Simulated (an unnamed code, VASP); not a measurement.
# Two plane-wave programs on CuGe4

```
Ge Cu
1.0
     4.03036    0.00000    0.00000
    -2.01518    3.49039    0.00000
     0.00000    0.00000   21.49841
Ge Cu
4 1
Direct
  0.33333 0.66667 0.18606
  0.00000 0.00000 0.22433
  0.00000 0.00000 0.34592
  0.66667 0.33333 0.38135
  0.11111 0.44444 0.53485
```

Alike in both runs: task single point; functional PBE; dispersion D3(BJ); k mesh 9 × 9 × 1; occupations gaussian, width 0.1 eV; no spin polarisation.

|  | VASP | unnamed code |
| --- | --- | --- |
| version | VASP 6.6.1 | unnamed code |
| potentials or method | VASP PAW PBE potentials, release 64 (Ge_d, Cu) | scalar-relativistic, plane waves, PAW |
| plane-wave cutoff (eV) | 520 | 420 |
| valence electrons in the cell | 67 | 75 |

|  | VASP | unnamed code | unnamed code less VASP |
| --- | --- | --- | --- |
| gap on the k mesh at the Fermi level (eV) | none | none | - |
| rms of the force components (eV/Å) | 0.193 | 0.193 | +0.0002 |

Atom by atom the forces differ by 0.001 eV/Å (rms over components). A gap of «none» marks a metal or a gap that the smearing closes. VASP's potentials hold 67 valence electrons a cell and the unnamed code's 75, so a difference there can come from the potentials and not from the codes.

Time and hardware:

- unnamed code: 59 s of wall time on 1 thread of an Arm Neoverse V1, started by `dft run input.yaml --threads 1 --pin off --max-ram 3072MiB --backend cpu --events-out ev --progress --plain --runs-dir out`.

Each time is that of a single run on a shared host, so it is rough. A time includes anything else that the run computed. The unnamed code was a development build. These times show the scale of the cost.
